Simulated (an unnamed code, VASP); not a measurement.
**Zr3Ag: VASP beside the unnamed code**

Contents of INCAR:

```
PREC     = Accurate       # precision mode
ENCUT    = 520            # plane-wave cutoff, eV
EDIFF    = 1E-8           # SCF threshold, eV
ISMEAR   = -1             # smearing method
SIGMA    = 0.05           # smearing width, eV
LREAL    = False          # projectors in reciprocal space
LASPH    = True           # aspherical terms in the spheres
NELM     = 60             # most SCF steps
ALGO     = Normal         # electronic algorithm
ISIF     = 2              # what is computed and relaxed
LWAVE    = False          # write WAVECAR
LCHARG   = False          # write CHGCAR
GGA      = CA             # functional
LEFG     = True         
NBANDS   = 32             # bands
```

The input KPOINTS:

```
Automatic mesh
0
Gamma
  7 7 8
```

Contents of POSCAR:

```
Zr3Ag
1.0
    4.5660000000      0.0000000000      0.0000000000
    0.0000000000      4.5660000000      0.0000000000
    0.0000000000      0.0000000000      4.0657200000
Zr Ag
3 1
Direct
    0.5000000000      0.5000000000      0.0000000000
    0.0000000000      0.5000000000      0.5000000000
    0.5000000000      0.0000000000      0.5000000000
    0.0000000000      0.0000000000      0.0000000000
```

Input for the unnamed code:

```yaml
crystal:
  lattice:
    - [4.566, 0.0, 0.0]
    - [0.0, 4.566, 0.0]
    - [0.0, 0.0, 4.06572]
  atoms:
    - { symbol: Zr, position: [0.5, 0.5, 0.0] }
    - { symbol: Zr, position: [0.0, 0.5, 0.5] }
    - { symbol: Zr, position: [0.5, 0.0, 0.5] }
    - { symbol: Ag, position: [0.0, 0.0, 0.0] }
kpoints:
  mp_grid: { grid: [7, 7, 8] }
scf:
  occupations: { method: fermi_dirac, width: 0.05 }
hamiltonian:
  xc: lda
  pseudopotentials: { kind: paw }
output:
  forces: true
  stress: true
  eigenvalues: true
  efg: { contact_densities: true }
```

Change from the starting cell: zz strain of +2 %, PAW files.

Alike in both runs: task electric field gradients; functional LDA; k mesh 7 × 7 × 8; occupations fermi-dirac, width 0.05 eV; no spin polarisation.

```csv
,VASP,unnamed code
version,VASP 6.6.1,unnamed code
potentials or method,"VASP PAW LDA potentials, release 64 (Zr_sv, Ag)","PAW with the unnamed code's default frozen-core files, scalar-relativistic"
plane-wave cutoff (eV),520,420
valence electrons in the cell,47,55
```

|  | VASP | unnamed code | unnamed code less VASP |
| --- | --- | --- | --- |
| pressure (GPa) | -6.6 | -6.7 | -0.14 |
| traceless stress, the component that is largest in VASP (GPa) | 1.79 | 1.80 | +0.010 |
| size of Vzz on the site where it differs most (V/Å²) | 33.0 | 27.2 | -5.80 |

LDA's correlation is that of Perdew and Zunger in VASP and of Perdew and Wang (1992) in the unnamed code. VASP's potentials hold 47 valence electrons a cell and the unnamed code's 55, so a difference there can come from the potentials and not from the codes.

Run times:

- unnamed code: 7.7 s of wall time on 1 thread of an Intel Xeon 6975P-C (Granite Rapids), started by `dft run input.yaml --threads 1 --pin off --max-ram 4096MiB --backend cpu --events-out ev --progress --plain --runs-dir out`.

Each run was timed once on a shared host, so it is rough. A time includes anything else that the run computed. The unnamed code was a development build. These times show the scale of the cost.
